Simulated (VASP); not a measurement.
Cs8N: single point with PBE

The system is Cs8N.

```xyz
9
Lattice="6.9876 0.0000 0.0000 -3.4938 6.0514 0.0000 0.0000 0.0000 9.6218" Properties=species:S:1:pos:R:3 pbc="T T T"
Cs    3.4938    0.0000    0.0000
Cs   -1.7469    3.0257    0.0000
Cs    1.7469    3.0257    0.0000
Cs    3.4938    0.0000    4.8109
Cs   -1.7469    3.0257    4.8109
Cs    1.7469    3.0257    4.8109
Cs    0.0000    0.0000    3.1058
Cs    0.0000    0.0000    6.5160
N     0.0000    0.0000    0.0000
```

The cell was generated, and may not be a known phase.

```json
{"Program": "VASP 6.6.1", "Task": "single point", "Functional": "PBE", "Potentials or basis": "VASP PAW PBE potentials, release 64 (Cs_sv, N)", "Cutoff": "600 eV", "k mesh": "3 × 3 × 2", "Occupations": "gaussian, width 0.1 eV", "Spin": "no spin polarisation"}
```

```json
{
  "Pressure": "3.7 GPa",
  "Largest force": "1.976 eV/Å",
  "Band gap on the k mesh": "zero (an odd number of electrons rules out a gap without spin polarisation)"
}
```

Forces in eV/Å, atoms in the order of the input:
```
Cs   0.000  0.000  0.000
Cs   0.000  0.000  0.000
Cs   0.000  0.000  0.000
Cs   0.000  0.000  0.000
Cs   0.000  0.000  0.000
Cs   0.000  0.000  0.000
Cs   0.000  0.000 -1.976
Cs   0.000  0.000  1.976
N    0.000  0.000  0.000
```

Stress tensor (GPa, compression positive):
```
4.94 0.00 0.00
0.00 4.94 0.00
0.00 0.00 1.13
```

Levels at points of the mesh, in eV from the Fermi level:
| k point | band 37 | band 38 | band 39 | band 40 | band 41 | band 42 |
| --- | --- | --- | --- | --- | --- | --- |
| (0.00, 0.00, 0.00) | -0.14 | -0.13 | -0.13 | -0.04 | -0.04 | 0.22 |
| (0.00, 0.00, 0.50) | -0.19 | -0.04 | -0.04 | -0.03 | 0.00 | 0.00 |

Run time: 3.7 min on 1 thread of AMD EPYC 9R45 96-Core Processor (Zen 5), on a shared host, peak memory 0.54 GiB.

Caveat: the cell stands under pressure; spin-orbit coupling is left out, which moves the levels of the heavy elements; forces of over 1 eV/Å act on the atoms, so gaps and moduli don't describe the material at rest.
